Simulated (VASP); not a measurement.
A run of VASP 6.6.1 is set up as follows.

INCAR

```
SYSTEM = TeO3
ALGO = Normal
EDIFF = 1E-6
ENCUT = 520
GGA = PE
GGA_COMPAT = .FALSE.
ISIF = 2
ISMEAR = 0
LASPH = .TRUE.
LCHARG = .TRUE.
LELF = .TRUE.
LREAL = .FALSE.
LVHAR = .TRUE.
LWAVE = .FALSE.
NBANDS = 34
NELM = 120
NELMDL = -8
PREC = Accurate
SIGMA = 0.1
```

KPOINTS

```
k-points
0
G
  3 3 2
  0 0 0
```

File POSCAR:

```
TeO3
1.0
    5.3313460000      0.0000000000      0.0000000000
   -2.3947490000      4.4368780000      0.0000000000
    0.0000000000      0.0000000000     12.8525130000
O Te
6 2
Direct
    0.8990518298      0.6250886321      0.2468687641
    0.8962154755      0.1737070526      0.1257493379
    0.7534998015      0.6239076215      0.0266817081
    0.3156290468      0.0198466129      0.0722015998
    0.4660476829      0.5813734342      0.1815055935
    0.4794373043      0.1091438620      0.3113425367
    0.2851128755      0.6732623705      0.2982353723
    0.6293759340      0.3437687491      0.1377167251
```

Potentials or basis: VASP PAW PBE potentials, release 64 (O, Te).

The run is started by

```sh
$ cat potpaw_PBE.64/O/POTCAR potpaw_PBE.64/Te/POTCAR > POTCAR
$ mpirun -np 1 vasp_std > vasp.out
```

Q: What does it give for the band gap on the k mesh?

A: 0.07 eV (least direct gap 0.10 eV).

Q: What does it give for the largest force?

A: 3.859 eV/Å.

Forces on the atoms (eV/Å):
```
O    2.503  0.545  0.681
O   -1.348  0.288  0.008
O    0.397  0.012 -0.145
O    0.360  0.321  0.422
O   -3.426  1.419  1.070
O    0.074 -1.969 -1.332
Te  -1.425  0.690 -0.228
Te   2.864 -1.305 -0.476
```

Caveat: the k points lie up to 0.47 Å⁻¹ apart; there is no dipole correction, which matters where the two faces differ; spin-orbit coupling is left out, which moves the levels of the heavy elements.

Cost: the PBE single point behind this (8 atoms in its input) took 4 min on one MPI rank of Intel Xeon 8481C. The host was shared with other jobs, which can slow a run.
